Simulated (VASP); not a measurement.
# TiO2 (I4/mmm) in VASP: single point with HSE06

Aim: the single point of TiO2 with HSE06.

Program: VASP 6.6.1. These are calculated values, not measurements. Logs are shortened: lines on timing, memory, paths and dates and some standing lists are left out, and cuts for length are marked.

### Step 1. The cell of the first run

Symmetry: I4/mmm, No. 139, tetragonal system. Conventional cell: a = 3.390 Å, b = 3.390 Å, c = 4.708 Å, α = 90.00°, β = 90.00°, γ = 90.00°. Within 2.7 Å of Ti (site symmetry 4/mmm) lie 8 O at 2.06 Å. O (site symmetry -4m2) has 4 Ti at 2.06 Å and 6 O at 2.35 to 2.40 Å within 2.7 Å.

### Step 2. Single point, HSE06 (uniaxial x strain -1.8%)

Input file POSCAR:

```
TiO2
1.0
    0.0000000000      2.3968272404      2.3968272404
    2.3541637155      0.0000000000      2.3968272404
    2.3541637155      2.3968272404      0.0000000000
Ti O
1 2
Direct
    0.0000000000      0.0000000000      0.0000000000
    0.2500000000      0.2500000000      0.2500000000
    0.7500000000      0.7500000000      0.7500000000
```

Input file INCAR.step1:

```
SYSTEM = TiO2
ALGO = Normal
EDIFF = 1E-5
ENCUT = 520
GGA = PE
ISIF = 2
ISMEAR = 0
KPAR = 4
LASPH = .True.
LCHARG = .False.
LREAL = .False.
LWAVE = .True.
NBANDS = 19
NELM = 100
PREC = Accurate
SIGMA = 0.01
```

Input file INCAR.step2:

```
SYSTEM = TiO2
ALGO = Normal
EDIFF = 1E-7
ENCUT = 520
GGA = PE
HFSCREEN = 0.2079
ISIF = 2
ISMEAR = 0
ISTART = 1
KPAR = 4
LASPH = .True.
LCHARG = .False.
LHFCALC = .True.
LREAL = .False.
LWAVE = .False.
NBANDS = 19
NELM = 100
PREC = Accurate
PRECFOCK = Normal
SIGMA = 0.01
```

Input file KPOINTS:

```
k-points
0
Gamma
  6 6 6
  0 0 0
```

Potentials or basis: VASP PAW PBE potentials, release 64 (Ti_sv, O).

Run with:

```
$ cat potpaw_PBE.64/Ti_sv/POTCAR potpaw_PBE.64/O/POTCAR > POTCAR
$ cp INCAR.step1 INCAR
$ mpirun -np 4 vasp_std > vasp.out
$ cp INCAR.step2 INCAR
$ mpirun -np 4 vasp_std > vasp.out
```

OUTCAR:

```text
SYSTEM = TiO2
   EDIFF = 1E-7
   ENCUT = 520
   GGA = PE
   HFSCREEN = 0.2079
   ISIF = 2
   ISMEAR = 0
   ISTART = 1
   LASPH = .True.
   LHFCALC = .True.
   LREAL = .False.
   NELM = 100
   PREC = Accurate
   PRECFOCK = Normal

 ion  position               nearest neighbor table
   1  0.000  0.000  0.000-   3 2.06   3 2.06   3 2.06   2 2.06   2 2.06   2 2.06   3 2.06   2 2.06

   2  0.250  0.250  0.250-   1 2.06   1 2.06   1 2.06   1 2.06
   3  0.750  0.750  0.750-   1 2.06   1 2.06   1 2.06   1 2.06

  LATTYP: Found a body centered tetragonal cell.
 ALAT       =     3.3896255900
 C/A-ratio  =     1.3890405610

  Lattice vectors:

 A1 = (  -2.3541637155,   0.0000000000,  -2.3968272404)
 A2 = (  -2.3541637155,   0.0000000000,   2.3968272404)
 A3 = (   2.3541637155,   2.3968272404,   0.0000000000)

Analysis of symmetry for initial positions (statically):
=====================================================================
 Subroutine PRICEL returns:
 Original cell was already a primitive cell.

 Routine SETGRP: Setting up the symmetry group for a
 body centered tetragonal supercell.

 Subroutine GETGRP returns: Found 16 space group operations
 (whereof 16 operations were pure point group operations)
 out of a pool of 16 trial point group operations.

The static configuration has the point symmetry D_4h.

Analysis of symmetry for dynamics (positions and initial velocities):
=====================================================================
 Subroutine PRICEL returns:
 Original cell was already a primitive cell.

 Routine SETGRP: Setting up the symmetry group for a
 body centered tetragonal supercell.

 Subroutine GETGRP returns: Found 16 space group operations
 (whereof 16 operations were pure point group operations)
 out of a pool of 16 trial point group operations.

The dynamic configuration has the point symmetry D_4h.

 Subroutine INISYM returns: Found 16 space group operations
 (whereof 16 operations are pure point group operations),
 and found     1 'primitive' translations

----------------------------------------------------------------------------------------

                                     Primitive cell

  volume of cell :      27.0483

  direct lattice vectors                    reciprocal lattice vectors
     0.000000000  2.396827240  2.396827240    -0.212389647  0.208609111  0.208609111
     2.354163715  0.000000000  2.396827240     0.212389647 -0.208609111  0.208609111
     2.354163715  2.396827240  0.000000000     0.212389647  0.208609111 -0.208609111

  length of vectors
[... 94 lines left out ...]
   PSTRESS=    0.0 pullay stress
   NELECT =      24.0000    total number of electrons
   NUPDOWN=      -1.0000    fix difference up-down
   EMIN   =  10.00;   EMAX   =-10.00  energy-range for DOS
   EFERMI =   0.00;   METHOD = LEGACY
   ISMEAR =     0;   SIGMA  =   0.01  broadening in eV -4-tet -1-fermi 0-gaus
   EFERMI_NEDOS =   21; number of points for ismear=-14 and -15
   IALGO  =     38    algorithm
   IMIX   =      1    mixing-type and parameters
     AMIX     =   0.40;   BMIX     =  1.00
     AMIX_MAG =   1.60;   BMIX_MAG =  1.00
  volume/ion in A,a.u.               =       9.02        60.84
  Fermi-wavevector in a.u.,A,eV,Ry     =   1.573132  2.972789 33.670946  2.474745
  Thomas-Fermi vector in A             =   2.674462
   LORBIT       =      0    0 simple, 1 ext, 2 COOP (PROOUT), +10 PAW based schemes
   GGA     = PE    functional components
   LHFCALC =     T    Hartree Fock is set to
   PRECFOCK=normal    Normal, Fast or Accurate (Low or Medium for compatibility)
   ENCUT4O =  -1.0   cutoff for four orbital integrals eV
   NKREDX  =     1    reduce k-point grid by
   NKREDY  =     1    reduce k-point grid by
   NKREDZ  =     1    reduce k-point grid by
   AEXX    =    0.2500 exact exchange contribution
   HFSCREEN=    0.2079 screening length (either q_TF or 0.3 A-1)
   HFSCREENC=   0.2079 screening length for correlation (either q_TF or 0.3 A-1)
   ENCUTFOCK=  -1.0 apply spherical cutoff to Coloumb kernel
   IVDW    =     0    specifies the selected vdW correction
   LEPSILON=     F    determine dielectric tensor
   LRPA    =     F    only Hartree local field effects (RPA)
 non-spin polarized calculation
 Gauss-broadening in eV      SIGMA  =   0.01
  energy-cutoff  :      520.00
  volume of cell :       27.05
 maximum number of plane-waves:       740
 NGX is ok and might be reduce to    28

 number of electron      23.9999997 magnetization

 Free energy of the ion-electron system (eV)
  ---------------------------------------------------
  ext. energy  EPLUGINS =         0.00000000
  ---------------------------------------------------
  free energy    TOTEN  =       -32.25239754 eV

  energy without entropy =      -32.25239754  energy(sigma->0) =      -32.25239754

 E-fermi :   7.1345     XC(G=0): -10.1007

 val. band max:        6.9957015986   @ k =   0.0000   0.5000   0.5000
 cond. band min:       9.4177349870   @ k =   0.0000   0.0000   0.0000
 fundamental gap:      2.4220333885
 Fermi energy:         7.1345409038

 k-point     1 :       0.0000    0.0000    0.0000
  band No.  band energies     occupation
      1     -55.3696      2.00000
      2     -29.7759      2.00000
      3     -29.7711      2.00000
      4     -29.7711      2.00000
      5     -14.9624      2.00000
      6     -10.7269      2.00000
[... 505 lines left out ...]
      6     -12.5644      2.00000
[... 11 lines left out ...]
     18      19.8066      0.00000
     19      24.4217      0.00000

 [... further k-points ...]

------------------------ aborting loop because EDIFF is reached ----------------------------------------

  FORCE on cell =-STRESS in cart. coord.  units (eV):
  Direction    XX          YY          ZZ          XY          YZ          ZX
  --------------------------------------------------------------------------------------
  -------------------------------------------------------------------------------------
  Total        1.6229641     -0.2497763     -0.2497763      0.0000000      0.0000000      0.0000000
  in kB       96.1345257    -14.7952284    -14.7952284      0.0000000      0.0000000      0.0000000
  external PRESSURE =      22.1813563 kB  Pullay stress =       0.0000000 kB

 VOLUME and BASIS-vectors are now :
 -----------------------------------------------------------------------------
  energy-cutoff  :      520.00
  volume of cell :       27.05
      direct lattice vectors                 reciprocal lattice vectors
     0.000000000  2.396827240  2.396827240    -0.212389647  0.208609111  0.208609111
     2.354163715  0.000000000  2.396827240     0.212389647 -0.208609111  0.208609111
     2.354163715  2.396827240  0.000000000     0.212389647  0.208609111 -0.208609111

 POSITION                                       TOTAL-FORCE (eV/Angst)
 -----------------------------------------------------------------------------------
      0.00000      0.00000      0.00000         0.000000     -0.000000      0.000000
      1.17708      1.19841      1.19841        -0.000000     -0.000000     -0.000000
      3.53125      3.59524      3.59524         0.000000      0.000000      0.000000
 -----------------------------------------------------------------------------------
    total drift:                               -0.000000     -0.000000      0.000000

  FREE ENERGIE OF THE ION-ELECTRON SYSTEM (eV)
  ---------------------------------------------------
  free  energy   TOTEN  =       -32.2523975375 eV

  energy  without entropy=      -32.2523975375  energy(sigma->0) =      -32.25239754
```

OUTCAR.step1:

```text
SYSTEM = TiO2
   EDIFF = 1E-5
   ENCUT = 520
   GGA = PE
   ISIF = 2
   ISMEAR = 0
[... 756 lines left out ...]
      0.00000      0.00000      0.00000        -0.000000     -0.000000     -0.000000
      1.17708      1.19841      1.19841         0.000000     -0.000000     -0.000000
      3.53125      3.59524      3.59524        -0.000000      0.000000      0.000000
 -----------------------------------------------------------------------------------
    total drift:                               -0.000000      0.000000      0.000000

  FREE ENERGIE OF THE ION-ELECTRON SYSTEM (eV)
  ---------------------------------------------------
  free  energy   TOTEN  =       -25.9776047253 eV

  energy  without entropy=      -25.9776047253  energy(sigma->0) =      -25.97760473
```

Wall time 64 min (4 MPI ranks of Oxide Virtual Turin-like, shared host); peak memory 0.24 GiB.

What came out:

```yaml
Free_energy: -32.2524 eV
Pressure: 2.2 GPa
Band_gap_on_the_k_mesh: 2.42 eV (least direct gap 3.25 eV)
```

Caveat: the cell differs from its parent crystal (uniaxial x strain -1.8%); the stress differs along the axes, from -1 to 10 GPa; the structure was generated, so it needn't be the stable form of TiO2; the PAW data sets were made with another functional, which shifts forces and pressure a little. A k mesh can miss the band edges.
